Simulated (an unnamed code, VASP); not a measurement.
# Two plane-wave programs on Ru

```
CELL_PARAMETERS angstrom
2.70246 0.00000 0.00000
-1.35123 2.34040 0.00000
0.00000 0.00000 4.22318
ATOMIC_POSITIONS crystal
Ru 0.33333 0.66667 0.25000
Ru 0.66667 0.33333 0.75000
```

Change from the starting cell: strain along c alone, the other axes held, atoms relaxed: -1.0 %.

Alike in both runs: task single point; functional r2SCAN; k mesh 24 × 24 × 12; occupations gaussian, width 0.1 eV; no spin polarisation.

|  | VASP | unnamed code |
| --- | --- | --- |
| version | VASP 6.6.1 | unnamed code |
| potentials or method | VASP PAW PBE potentials, release 64 (Ru_pv) | scalar-relativistic, plane waves, PAW |
| plane-wave cutoff (eV) | 550 | 500 |
| valence electrons in the cell | 28 | 32 |

```csv
,VASP,unnamed code,unnamed code less VASP
gap on the k mesh at the Fermi level (eV),none,none,-
pressure (GPa),5.3,3.7,-1.61
"traceless stress, the component that is largest in VASP (GPa)",2.88,2.75,-0.137
```

VASP's potentials were made for PBE, not for r2SCAN. A gap of «none» marks a metal or a gap that the smearing closes. VASP's potentials hold 28 valence electrons a cell and the unnamed code's 32, so a difference there can come from the potentials and not from the codes.

Cost of the runs:

|  | VASP | unnamed code |
| --- | --- | --- |
| wall time | not given | 7 s |
| run on | 1 core | 1 thread |
| processor | AMD EPYC 9755 | AMD EPYC 9R45 (Zen 5) |
| launch command | `mpirun -np 1 vasp_std > vasp.out` | `dft run input.yaml --threads 1 --pin off --max-ram 2560MiB --backend cpu --events-out ev --progress --plain --runs-dir out` |

Each run was timed once on a host shared with other jobs, which can slow it. A time includes anything else that the run computed. The unnamed code was a development build. These times show the scale of the cost.
